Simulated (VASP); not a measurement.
ScIn3As, 5 atoms in the cell. Symmetry: Pm-3m, No. 221, cubic system. Conventional cell: a = 5.380 Å, b = 5.380 Å, c = 5.380 Å, α = 90.00°, β = 90.00°, γ = 90.00°. Within 5.0 Å of Sc (site symmetry m-3m) lie 12 In at 3.80 Å and 8 As at 4.66 Å. Within 3.5 Å of In (site symmetry 4/mmm) lie 2 As at 2.69 Å. As (site symmetry m-3m) has 6 In at 2.69 Å within 3.5 Å. The cell was generated, and may not be a known phase.

* Program: VASP 6.6.1
* Task: single point
* Functional: PBE
* Potentials or basis: VASP PAW PBE potentials, release 64 (Sc_sv, In_d, As)
* Cutoff: 500 eV
* k mesh: 4 × 4 × 4
* Occupations: gaussian, width 0.2 eV
* Spin: no spin polarisation
* Dipole correction: no
* Further INCAR settings: ALGO = Normal; EDIFF = 1e-06; NBANDS = 36

Potentials or basis: VASP PAW PBE potentials, release 64 (Sc_sv, In_d, As).

Launch:

```sh
$ cat potpaw_PBE.64/Sc_sv/POTCAR potpaw_PBE.64/In_d/POTCAR potpaw_PBE.64/As/POTCAR > POTCAR
$ mpirun -np 1 vasp_std > vasp.out
```

Hardware: 1 thread of Intel Xeon 8481C, on a shared host.

**Question.** How long does it take, and how much memory?

**Answer.** Wall time 52 s on 1 thread of Intel Xeon 8481C, with other jobs on the host, peak memory 0.26 GiB. Counts: scf iterations 17, k points 10.
